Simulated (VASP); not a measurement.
# PtSe2 (P-3m1) in VASP: a series of runs

The runs below take PtSe2 through single point, with PBE+D3(BJ).

All numbers are computed with VASP 6.6.1; they aren't measurements. Logs are shortened: lines on timing, memory, paths and dates and some standing lists are left out, and cuts for length are marked.

### Step 1. The cell of the first run

It takes space group P-3m1 (No. 164, trigonal). Conventional cell: a = 3.823 Å, b = 3.823 Å, c = 4.693 Å, α = 90.00°, β = 90.00°, γ = 120.00°. Within 3.3 Å of Pt (site symmetry -3m) lie 6 Se at 2.53 Å. Within 3.3 Å of Se (site symmetry 3m) lie 3 Pt at 2.53 Å and 3 Se at 3.12 Å.

### Step 2. Single point, PBE+D3(BJ) (c/a of the conventional cell at fixed volume 1.2274)

The input, INCAR:

```
PREC = Accurate
ENCUT = 520
EDIFF = 1E-7
ISMEAR = 0
SIGMA = 0.15
LREAL = False
LASPH = True
NELM = 80
ALGO = Normal
ISIF = 2
LWAVE = False
LCHARG = True
GGA = PE
IVDW = 12
LELF = True
LVHAR = True
NBANDS = 18
```

The input, KPOINTS:

```
regular mesh
0
Gamma
  12 12 8
```

The input, POSCAR:

```
PtSe2
1.0
    3.8231475509      0.0000000000      0.0000000000
   -1.9115737755      3.3109429015      0.0000000000
    0.0000000000      0.0000000000      4.6925313040
Pt Se
1 2
Direct
    0.0000000000      0.0000000000      0.0000000000
    0.3333333333      0.6666666667      0.2655211092
    0.6666666667      0.3333333333      0.7344788908
```

Potentials or basis: VASP PAW PBE potentials, release 64 (Pt, Se).

Started as:

```bash
cat potpaw_PBE.64/Pt/POTCAR potpaw_PBE.64/Se/POTCAR > POTCAR
mpirun -np 1 vasp_std > vasp.out
```

OUTCAR:

```text
PREC = Accurate
   ENCUT = 520
   EDIFF = 1E-7
   ISMEAR = 0
   LREAL = False
   LASPH = True
   NELM = 80
   ISIF = 2
   GGA = PE
   IVDW = 12
 IVDW          = 12

 ion  position               nearest neighbor table
   1  0.000  0.000  0.000-   2 2.53   3 2.53   3 2.53   2 2.53   3 2.53   2 2.53
   2  0.333  0.667  0.266-   1 2.53   1 2.53   1 2.53
   3  0.667  0.333  0.734-   1 2.53   1 2.53   1 2.53

  LATTYP: Found a hexagonal cell.
 ALAT       =     3.8231475509
 C/A-ratio  =     1.2274000000

  Lattice vectors:

 A1 = (   3.8231475509,   0.0000000000,   0.0000000000)
 A2 = (  -1.9115737755,   3.3109429015,   0.0000000000)
 A3 = (   0.0000000000,   0.0000000000,   4.6925313040)

Analysis of symmetry for initial positions (statically):
=====================================================================
 Subroutine PRICEL returns:
 Original cell was already a primitive cell.

 Routine SETGRP: Setting up the symmetry group for a
 hexagonal supercell.

 Subroutine GETGRP returns: Found 12 space group operations
 (whereof 12 operations were pure point group operations)
 out of a pool of 24 trial point group operations.

The static configuration has the point symmetry D_3d.

Analysis of symmetry for dynamics (positions and initial velocities):
=====================================================================
 Subroutine PRICEL returns:
 Original cell was already a primitive cell.

 Routine SETGRP: Setting up the symmetry group for a
 hexagonal supercell.

 Subroutine GETGRP returns: Found 12 space group operations
 (whereof 12 operations were pure point group operations)
 out of a pool of 24 trial point group operations.

The dynamic configuration has the point symmetry D_3d.

 Subroutine INISYM returns: Found 12 space group operations
 (whereof 12 operations are pure point group operations),
 and found     1 'primitive' translations

----------------------------------------------------------------------------------------

                                     Primitive cell

  volume of cell :      59.3991

  direct lattice vectors                    reciprocal lattice vectors
     3.823147551  0.000000000  0.000000000     0.261564584  0.151014383  0.000000000
    -1.911573775  3.310942901  0.000000000     0.000000000  0.302028766  0.000000000
     0.000000000  0.000000000  4.692531304     0.000000000  0.000000000  0.213104599

  length of vectors
     3.823147551  3.823147551  4.692531304     0.302028766  0.302028766  0.213104599

  position of ions in fractional coordinates (direct lattice)
     0.000000000  0.000000000  0.000000000
     0.333333333  0.666666667  0.265521109
     0.666666667  0.333333333  0.734478891

  ion indices of the primitive-cell ions
   primitive index   ion index
                 1           1
                 2           2
                 3           3

----------------------------------------------------------------------------------------

 KPOINTS: regular mesh

Automatic generation of k-mesh.
 Grid dimensions read from file:
 generate k-points for:   12   12    8

 Generating k-lattice:

  Cartesian coordinates                     Fractional coordinates (reciprocal lattice)
     0.021797049  0.012584532  0.000000000     0.083333333 -0.000000000  0.000000000
     0.000000000  0.025169064  0.000000000     0.000000000  0.083333333  0.000000000
     0.000000000  0.000000000  0.026638075     0.000000000  0.000000000  0.125000000

  Length of vectors
     0.025169064  0.025169064  0.026638075

  Shift w.r.t. Gamma in fractional coordinates (k-lattice)
     0.000000000  0.000000000  0.000000000

 Subroutine IBZKPT returns following result:
 ===========================================

 Found    131 irreducible k-points:

 Following reciprocal coordinates:
            Coordinates               Weight
  0.000000  0.000000  0.000000      1.000000
  0.083333 -0.000000  0.000000      6.000000
  0.166667 -0.000000  0.000000      6.000000
  0.250000  0.000000  0.000000      6.000000
  0.333333 -0.000000  0.000000      6.000000
  0.416667 -0.000000  0.000000      6.000000
[... 16 lines left out ...]
  0.166667 -0.000000  0.125000      6.000000
  0.000000  0.166667  0.125000      6.000000
 [... further k-points ...]
   k-points           NKPTS =    131   k-points in BZ     NKDIM =    131   number of bands    NBANDS=     18
   number of dos      NEDOS =    301   number of ions     NIONS =      3
   total plane-waves  NPLWV =  28224
   dimension x,y,z NGX =    28 NGY =   28 NGZ =   36
   dimension x,y,z NGXF=    56 NGYF=   56 NGZF=   72
   ions per type =               1   2
   NGX,Y,Z   is equivalent  to a cutoff of  12.18, 12.18, 12.75 a.u.
   NGXF,Y,Z  is equivalent  to a cutoff of  24.35, 24.35, 25.51 a.u.
 SYSTEM =  unknown system
   PREC   = accura    normal or accurate (medium, high low for compatibility)
   ISTART =      0    job   : 0-new  1-cont  2-samecut
   ICHARG =      2    charge: 1-file 2-atom 10-const
[... 26 lines left out ...]
     AMIX_MAG =   1.60;   BMIX_MAG =  1.00
  volume/ion in A,a.u.               =      19.80       133.61
  Fermi-wavevector in a.u.,A,eV,Ry     =   1.175680  2.221713 18.806288  1.382223
  Thomas-Fermi vector in A             =   2.312056
   LORBIT       =      0    0 simple, 1 ext, 2 COOP (PROOUT), +10 PAW based schemes
   GGA     = PE    functional components
   LHFCALC =     F    Hartree Fock is set to
   AEXX    =    0.0000 exact exchange contribution
   IVDW    =    12    specifies the selected vdW correction
   LEPSILON=     F    determine dielectric tensor
   LRPA    =     F    only Hartree local field effects (RPA)
 non-spin polarized calculation
 Gauss-broadening in eV      SIGMA  =   0.15
  energy-cutoff  :      520.00
  volume of cell :       59.40
 maximum number of plane-waves:      1636
   NGX = 15   NGY = 15   NGZ = 17

 number of electron      22.0000003 magnetization

 Free energy of the ion-electron system (eV)
  ---------------------------------------------------
  ext. energy  EPLUGINS =         0.00000000
  ---------------------------------------------------
  free energy    TOTEN  =       -14.18496476 eV

  energy without entropy =      -14.17627623  energy(sigma->0) =      -14.18062050

 E-fermi :   6.6640     XC(G=0): -10.8370

 val. band max:        6.6521569671   @ k =  -0.1667   0.5000   0.1250
 cond. band min:       6.6812234877   @ k =   0.3333   0.3333   0.0000
 fundamental gap:      0.0290665206
 Fermi energy:         6.6640040859

 k-point     1 :       0.0000    0.0000    0.0000
  band No.  band energies     occupation
      1      -8.9737      2.00000
      2      -5.7207      2.00000
      3      -0.2730      2.00000
      4       0.4393      2.00000
      5       0.4393      2.00000
      6       2.9705      2.00000
[... 10 lines left out ...]
     17      13.8655      0.00000
     18      18.2523      0.00000

 k-point     2 :       0.0833   -0.0000    0.0000
  band No.  band energies     occupation
      1      -8.9010      2.00000
      2      -5.7741      2.00000
      3      -0.1822      2.00000
      4       0.4892      2.00000
      5       0.5285      2.00000
      6       2.8726      2.00000
[... 10 lines left out ...]
     17      14.0775      0.00000
     18      17.2115      0.00000

 k-point     3 :       0.1667   -0.0000    0.0000
  band No.  band energies     occupation
      1      -8.6896      2.00000
      2      -5.9209      2.00000
      3       0.0774      2.00000
      4       0.6313      2.00000
      5       0.7775      2.00000
      6       2.4738      2.00000
[... 10 lines left out ...]
     17      14.6001      0.00000
     18      15.9539      0.00000

 k-point     4 :       0.2500    0.0000    0.0000
  band No.  band energies     occupation
      1      -8.3601      2.00000
      2      -6.1321      2.00000
      3       0.4543      2.00000
      4       0.8401      2.00000
      5       1.0798      2.00000
      6       1.7660      2.00000
[... 375 lines left out ...]
      4       0.4788      2.00000
      5       0.6484      2.00000
      6       2.8146      2.00000
[... 10 lines left out ...]
     17      14.3277      0.00000
     18      16.4563      0.00000

 k-point    23 :       0.1667   -0.0000    0.1250
  band No.  band energies     occupation
      1      -8.6098      2.00000
      2      -6.0909      2.00000
      3       0.1422      2.00000
      4       0.7014      2.00000
      5       0.8846      2.00000
      6       2.5794      2.00000
[... 10 lines left out ...]
     17      13.9059      0.00000
     18      15.2286      0.00000

 k-point    24 :       0.0000    0.1667    0.1250
  band No.  band energies     occupation
      1      -8.6183      2.00000
      2      -6.0591      2.00000
      3       0.0002      2.00000
      4       0.5876      2.00000
      5       1.0607      2.00000
      6       2.2720      2.00000
[... 10 lines left out ...]
     17      15.2041      0.00000
     18      15.4212      0.00000

 [... further k-points ...]

------------------------ aborting loop because EDIFF is reached ----------------------------------------

 Edisp (eV)   -1.47102

 E8    (eV) :    -0.6322

  FORCE on cell =-STRESS in cart. coord.  units (eV):
  Direction    XX          YY          ZZ          XY          YZ          ZX
  --------------------------------------------------------------------------------------
  -------------------------------------------------------------------------------------
  Total      -0.78174    -0.78174     0.26196     0.00000     0.00000     0.00000
  in kB     -21.08597   -21.08597     7.06589     0.00000     0.00000     0.00000
  external pressure =      -11.70 kB  Pullay stress =        0.00 kB

 VOLUME and BASIS-vectors are now :
 -----------------------------------------------------------------------------
  energy-cutoff  :      520.00
  volume of cell :       59.40
      direct lattice vectors                 reciprocal lattice vectors
     3.823147551  0.000000000  0.000000000     0.261564584  0.151014383  0.000000000
    -1.911573775  3.310942901  0.000000000     0.000000000  0.302028766  0.000000000
     0.000000000  0.000000000  4.692531304     0.000000000  0.000000000  0.213104599

 POSITION                                       TOTAL-FORCE (eV/Angst)
 -----------------------------------------------------------------------------------
      0.00000      0.00000      0.00000         0.000000      0.000000      0.000000
     -0.00000      2.20730      1.24597         0.000000      0.000000      0.033990
      1.91157      1.10365      3.44657        -0.000000      0.000000     -0.033990
 -----------------------------------------------------------------------------------
    total drift:                               -0.000000      0.000000      0.000000

  FREE ENERGIE OF THE ION-ELECTRON SYSTEM (eV)
  ---------------------------------------------------
  free  energy   TOTEN  =       -15.6559887442 eV

  energy  without entropy=      -15.6473002159  energy(sigma->0) =      -15.65164448
```

Run time: 46 s. Hardware: 1 thread of Intel Xeon 6975P-C (Granite Rapids), shared host; peak memory 0.29 GiB.

Results:

| Property | Result |
| --- | --- |
| Free energy | -15.6560 eV |
| Pressure | -1.2 GPa |
| Largest force | 0.034 eV/Å |
| Band gap on the k mesh | zero (band 11 reaches 7.54 eV, above the bottom of band 12 at 6.61 eV) |
| Dispersion energy per atom | -0.490 eV |

Forces in eV/Å, atoms in the order of the input:
```
Pt   0.000  0.000  0.000
Se   0.000  0.000  0.034
Se   0.000  0.000 -0.034
```

Levels at points of the mesh, in eV from the Fermi level:
```
           k point  band 8  band 9  band 10  band 11  band 12  band 13  band 14  band 15
(0.00, 0.00, 0.00)   -2.31   -1.04    -1.04     0.88     1.00     1.00     3.25     4.00
(0.50, 0.00, 0.00)   -3.45   -3.29    -3.24    -2.86     0.50     2.58     4.98     6.32
(0.00, 0.00, 0.50)   -2.77   -1.81    -1.81    -1.68     2.35     2.35     5.08     6.37
(0.50, 0.00, 0.50)   -3.24   -3.00    -2.63    -0.96     0.59     1.37     5.07     5.13
```

Caveat: spin-orbit coupling is left out, which moves the levels of the heavy elements; pairwise dispersion overbinds metals, which lowers pressure and volume.

### Step 3. Single point, PBE+D3(BJ) (c/a of the conventional cell at fixed volume 1.3808)

The input, INCAR:

```
SYSTEM = PtSe2
PREC = Accurate
ENCUT = 520
EDIFF = 1E-7
ISMEAR = 0
SIGMA = 0.15
LREAL = .False.
LASPH = .True.
NELM = 100
ALGO = Normal
ISIF = 2
LWAVE = .False.
LCHARG = .True.
GGA = PE
IVDW = 12
LELF = .True.
LVHAR = .True.
NBANDS = 18
```

The input, KPOINTS:

```
Automatic mesh
0
Gamma
  12 12 8
  0 0 0
```

The input, POSCAR:

```
PtSe2
1.0
    3.6759774598      0.0000000000      0.0000000000
   -1.8379887299      3.1834898639      0.0000000000
    0.0000000000      0.0000000000      5.0757896765
Pt Se
1 2
Direct
    0.0000000000      0.0000000000      0.0000000000
    0.3333333333      0.6666666667      0.2341021151
    0.6666666667      0.3333333333      0.7658978849
```

Potentials or basis: VASP PAW PBE potentials, release 64 (Pt, Se).

Started as:

```bash
cat potpaw_PBE.64/Pt/POTCAR potpaw_PBE.64/Se/POTCAR > POTCAR
mpirun -np 1 vasp_std > vasp.out
```

Run time: 52 s. Hardware: 1 thread of Intel Xeon 6975P-C (Granite Rapids), shared host; peak memory 0.29 GiB.

It converged, with:

```
Free energy                : -15.3254 eV
Pressure                   : 14.0 GPa
Largest force              : 2.037 eV/Å
Dispersion energy per atom : -0.487 eV
```

Forces on the atoms (eV/Å):
```
Pt   0.000  0.000  0.000
Se   0.000  0.000  2.037
Se   0.000  0.000 -2.037
```

Stress tensor (GPa, compression positive):
```
15.46  0.00  0.00
 0.00 15.46  0.00
 0.00  0.00 11.02
```

Levels at points of the mesh, in eV from the Fermi level:
```
           k point  band 8  band 9  band 10  band 11  band 12  band 13  band 14  band 15
(0.00, 0.00, 0.00)   -2.67   -1.30    -1.30     0.00     1.79     1.79     3.68     4.50
(0.50, 0.00, 0.00)   -3.94   -3.92    -3.70    -3.13     0.85     2.48     4.62     5.70
(0.00, 0.00, 0.50)   -3.04   -1.69    -1.60    -1.60     2.46     2.46     4.58     6.41
(0.50, 0.00, 0.50)   -3.96   -3.52    -3.44    -1.60     1.33     1.61     4.62     4.68
```

Caveat: spin-orbit coupling is left out, which moves the levels of the heavy elements; pairwise dispersion overbinds metals, which lowers pressure and volume; forces of over 1 eV/Å act on the atoms, so gaps and moduli don't describe the material at rest.

### Step 4. Single point, PBE+D3(BJ) (c/a of the conventional cell at fixed volume 1.1762)

The input, INCAR:

```
SYSTEM = PtSe2
PREC = Accurate
ENCUT = 520
EDIFF = 1E-6
ISMEAR = 0
SIGMA = 0.15
LREAL = .False.
LASPH = .True.
NELM = 80
ALGO = Normal
ISIF = 2
LWAVE = .False.
LCHARG = .False.
GGA = PE
IVDW = 12
NBANDS = 18
```

The input, KPOINTS:

```
regular mesh
0
Gamma
  12 12 8
  0 0 0
```

The input, POSCAR:

```
PtSe2
1.0
    3.8778354291      0.0000000000      0.0000000000
   -1.9389177145      3.3583039933      0.0000000000
    0.0000000000      0.0000000000      4.5611100317
Pt Se
1 2
Direct
    0.0000000000      0.0000000000      0.0000000000
    0.3333333333      0.6666666667      0.2969401033
    0.6666666667      0.3333333333      0.7030598967
```

Started as:

```bash
cat potpaw_PBE.64/Pt/POTCAR potpaw_PBE.64/Se/POTCAR > POTCAR
mpirun -np 1 vasp_std > vasp.out
```

Run time: 47 s. Hardware: 1 thread of Intel Xeon 6975P-C (Granite Rapids), shared host; peak memory 0.29 GiB.

Results (log left out):

```yaml
Free_energy: -15.3890 eV
Pressure: -7.3 GPa
Largest_force: 1.527 eV/Å
Band_gap_on_the_k_mesh: zero (band 11 reaches 6.75 eV, above the bottom of band 12 at 6.35 eV)
Dispersion_energy_per_atom: -0.492 eV
```

Forces in eV/Å, atoms in the order of the input:
```
Pt   0.000  0.000  0.000
Se   0.000  0.000 -1.527
Se   0.000  0.000  1.527
```

Stress tensor (GPa, compression positive):
```
-8.93  0.00  0.00
 0.00 -8.93  0.00
 0.00  0.00 -4.15
```

Levels at points of the mesh, in eV from the Fermi level:
| k point | band 9 | band 10 | band 11 | band 12 | band 13 | band 14 |
| --- | --- | --- | --- | --- | --- | --- |
| (0.00, 0.00, 0.00) | -0.70 | -0.70 | 0.35 | 0.35 | 0.60 | 3.75 |
| (0.50, 0.00, 0.00) | -2.64 | -2.50 | -2.42 | 0.38 | 2.78 | 5.61 |
| (0.00, 0.00, 0.50) | -2.09 | -2.09 | -1.81 | 2.38 | 2.38 | 5.29 |
| (0.50, 0.00, 0.50) | -2.45 | -1.69 | -0.79 | 0.03 | 1.49 | 5.36 |

Caveat: spin-orbit coupling is left out, which moves the levels of the heavy elements; pairwise dispersion overbinds metals, which lowers pressure and volume; forces of over 1 eV/Å act on the atoms, so gaps and moduli don't describe the material at rest.

### Step 5. Single point, PBE+D3(BJ) (c/a of the conventional cell at fixed volume 1.3297)

The input, INCAR:

```
ALGO = Normal ; EDIFF = 1E-6
ENCUT = 520 ; GGA = PE
ISIF = 2 ; ISMEAR = 0
IVDW = 12 ; LASPH = T
LCHARG = T ; LELF = T
LREAL = F ; LVHAR = T
LWAVE = F ; NBANDS = 18
NELM = 60 ; PREC = Accurate
SIGMA = 0.15
```

The input, KPOINTS:

```
k-points
0
Gamma
  12 12 8
```

The input, POSCAR:

```
PtSe2
1.0
    3.7224757418      0.0000000000      0.0000000000
   -1.8612378709      3.2237585574      0.0000000000
    0.0000000000      0.0000000000      4.9497759939
Pt Se
1 2
Direct
    0.0000000000      0.0000000000      0.0000000000
    0.3333333333      0.6666666667      0.2341021151
    0.6666666667      0.3333333333      0.7658978849
```

Started as:

```bash
cat potpaw_PBE.64/Pt/POTCAR potpaw_PBE.64/Se/POTCAR > POTCAR
mpirun -np 1 vasp_std > vasp.out
```

It took 43 s on 1 thread of Intel Xeon 6975P-C (Granite Rapids), shared host; peak memory 0.29 GiB.

The run converged. Its results:

```yaml
Free_energy: -15.3583 eV
Pressure: 12.1 GPa
Largest_force: 2.022 eV/Å
Band_gap_on_the_k_mesh: zero (band 11 reaches 7.09 eV, above the bottom of band 12 at 7.01 eV)
Dispersion_energy_per_atom: -0.487 eV
```

Forces in eV/Å, atoms in the order of the input:
```
Pt   0.000  0.000  0.000
Se   0.000  0.000  2.022
Se   0.000  0.000 -2.022
```

Stress tensor (GPa, compression positive):
```
13.01  0.00  0.00
 0.00 13.01  0.00
 0.00  0.00 10.38
```

Levels at points of the mesh, in eV from the Fermi level:
| k point | band 8 | band 9 | band 10 | band 11 | band 12 | band 13 | band 14 | band 15 |
| --- | --- | --- | --- | --- | --- | --- | --- | --- |
| (0.00, 0.00, 0.00) | -2.56 | -1.37 | -1.37 | 0.07 | 1.66 | 1.66 | 3.55 | 4.36 |
| (0.50, 0.00, 0.00) | -4.05 | -3.98 | -3.62 | -3.08 | 0.77 | 2.50 | 4.53 | 5.82 |
| (0.00, 0.00, 0.50) | -3.00 | -1.71 | -1.71 | -1.66 | 2.41 | 2.41 | 4.67 | 6.29 |
| (0.50, 0.00, 0.50) | -3.96 | -3.55 | -3.44 | -1.44 | 1.25 | 1.45 | 4.74 | 4.79 |

Caveat: spin-orbit coupling is left out, which moves the levels of the heavy elements; pairwise dispersion overbinds metals, which lowers pressure and volume; forces of over 1 eV/Å act on the atoms, so gaps and moduli don't describe the material at rest.

### Step 6. Summary

| cell | gap on the mesh (eV) | pressure (GPa) | largest force (eV/Å) |
| --- | --- | --- | --- |
| a = 3.823, b = 3.823, c = 4.693 Å, angles 90.0, 90.0, 120.0°, 3 atoms | none | -1.2 | 0.03 |
| a = 3.676, b = 3.676, c = 5.076 Å, angles 90.0, 90.0, 120.0°, 3 atoms | - | 14.0 | 2.04 |
| a = 3.878, b = 3.878, c = 4.561 Å, angles 90.0, 90.0, 120.0°, 3 atoms | none | -7.3 | 1.53 |
| a = 3.722, b = 3.722, c = 4.950 Å, angles 90.0, 90.0, 120.0°, 3 atoms | none | 12.1 | 2.02 |

Alike in all rows: task single point; level PBE+D3(BJ); potentials or basis VASP PAW PBE potentials, release 64 (Pt, Se); no spin polarisation; k mesh 12 × 12 × 8; cutoff (eV) 520; smearing gaussian 0.15 eV.

Caveats: spin-orbit coupling is left out, which moves the levels of the heavy elements; pairwise dispersion overbinds metals, which lowers pressure and volume; forces of over 1 eV/Å act on the atoms, so gaps and moduli don't describe the material at rest (some runs).

Total energies depend on the potentials used, so only differences within one code and one set of settings carry meaning.
